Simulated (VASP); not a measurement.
# Al3SbP2: single point with PBE

Crystal: Al3SbP2.

```
P Al Sb
1.0
    -2.02957    2.02957    8.60792
     2.02957   -2.02957    8.60792
     2.02957    2.02957   -8.60792
P Al Sb
2 3 1
Direct
  0.17342 0.17342 0.00000
  0.82658 0.82658 0.00000
  0.75000 0.25000 0.50000
  0.40354 0.90354 0.50000
  0.09646 0.59646 0.50000
  0.50000 0.50000 0.00000
```

```json
{
  "Program": "VASP 6.6.1",
  "Task": "single point",
  "Functional": "PBE",
  "Potentials or basis": "VASP PAW PBE potentials, release 64 (P, Al, Sb)",
  "Cutoff": "520 eV",
  "k mesh": "8 × 8 × 8",
  "Occupations": "gaussian, width 0.01 eV",
  "Spin": "no spin polarisation"
}
```

The pressure is 0.1 GPa. The largest force is 0.041 eV/Å and the band gap on the k mesh is 1.06 eV (least direct gap 1.19 eV).

Forces in eV/Å, atoms in the order of the input:
```
P    0.000  0.000  0.002
P    0.000  0.000 -0.002
Al   0.000  0.000  0.000
Al   0.000  0.000 -0.041
Al   0.000  0.000  0.041
Sb   0.000  0.000  0.000
```

Levels at points of the mesh, in eV from the valence-band top:
```csv
k point,band 10,band 11,band 12,band 13,band 14,band 15
"(0.00, 0.00, 0.00)",-0.45,0.00,0.00,1.19,1.35,1.83
"(0.50, 0.00, 0.00)",-1.81,-1.20,-0.02,1.60,2.35,3.29
"(0.50, 0.50, 0.00)",-3.03,-2.42,-2.35,1.06,1.72,2.73
"(0.50, 0.50, 0.50)",-1.65,-0.35,-0.35,1.06,1.47,2.44
```

Run time: 5.6 min on 1 thread of Intel(R) Xeon(R) 6975P-C (Granite Rapids) (shared host), peak memory 0.75 GiB.

Caveat: spin-orbit coupling is left out, which moves the levels of the heavy elements. A k mesh can miss the band edges.
